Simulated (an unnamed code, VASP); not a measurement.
PtSe2: VASP beside the unnamed code

The input POSCAR:

```
PtSe2
1.0
    3.7240006046      0.0000000000     -0.0744800121
   -1.8620003023      3.2250791273      0.0372400060
   -0.1012400000      0.0000000000      5.0620000000
Pt Se
1 2
Direct
    0.0000000000      0.0000000000      0.0000000000
    0.3333333333      0.6666666667      0.2500000000
    0.6666666667      0.3333333333      0.7500000000
```

INCAR.step1

```
PREC = Accurate ; ENCUT = 520
ISMEAR = 0 ; SIGMA = 0.15
LREAL = False ; LASPH = True
NELM = 60 ; NBANDS = 18
GGA = PE ; ALGO = Normal
EDIFF = 1E-4 ; LWAVE = True
LCHARG = False
```

The input INCAR.step2:

```
PREC = Accurate ; ENCUT = 520
EDIFF = 1E-6 ; ISMEAR = 0
SIGMA = 0.15 ; LREAL = False
LASPH = True ; NELM = 60
ALGO = Normal ; ISIF = 2
LWAVE = False ; LCHARG = False
METAGGA = R2SCAN ; LMIXTAU = True
NBANDS = 18 ; ISTART = 1
```

File KPOINTS:

```
Automatic mesh
0
Gamma
  12 12 10
```

Input for the unnamed code:

```yaml
crystal:
  lattice:
    - [3.7240006046, 0.0, -0.0744800121]
    - [-1.8620003023, 3.2250791273, 0.037240006]
    - [-0.10124, 0.0, 5.062]
  atoms:
    - { symbol: Pt, position: [0.0, 0.0, 0.0] }
    - { symbol: Se, position: [0.3333333333, 0.6666666667, 0.25] }
    - { symbol: Se, position: [0.6666666667, 0.3333333333, 0.75] }
basis:
  ecutwfc: 500
kpoints:
  mp_grid: { grid: [12, 12, 10] }
hamiltonian:
  xc: r2scan
scf:
  occupations: { method: gaussian, width: 0.15 }
output:
  forces: true
  stress: true
  eigenvalues: true
```

Change from the starting cell: strain -0.0400 x Voigt [0, 0, 0, 0, 1, 0], atoms carried along.

Alike in both runs: task single point; functional r2SCAN; k mesh 12 × 12 × 10; occupations gaussian, width 0.15 eV; no spin polarisation.

|  | VASP | unnamed code |
| --- | --- | --- |
| version | VASP 6.6.1 | unnamed code |
| potentials or method | VASP PAW PBE potentials, release 64 (Pt, Se) | scalar-relativistic, plane waves, PAW |
| plane-wave cutoff (eV) | 520 | 500 |
| valence electrons in the cell | 22 | 50 |

```csv
,VASP,unnamed code,unnamed code less VASP
gap on the k mesh at the Fermi level (eV),none,none,-
pressure (GPa),5.3,5.2,-0.10
"traceless stress, the component that is largest in VASP (GPa)",3.82,3.82,+0.006
rms of the force components (eV/Å),0.283,0.277,-0.0057
```

VASP's potentials were made for PBE, not for r2SCAN. Atom by atom the forces differ by 0.008 eV/Å (rms over components). A gap of «none» marks a metal or a gap that the smearing closes. With one functional, cell and mesh, what is left measures potentials, basis and numerics. VASP's potentials hold 22 valence electrons a cell and the unnamed code's 50, so a difference there can come from the potentials and not from the codes.

Neither program's run includes spin-orbit coupling.

Run times:

- unnamed code: 109 s of wall time on 1 thread of an Intel Xeon at 2.7 GHz, started by `dft run input.yaml --threads 1 --pin off --max-ram 2560MiB --backend cpu --events-out ev --progress --plain --runs-dir out`.

Each run was timed once on a host shared with other jobs, which can slow it. A time includes anything else that the run computed. The unnamed code was a development build. These times show the scale of the cost.
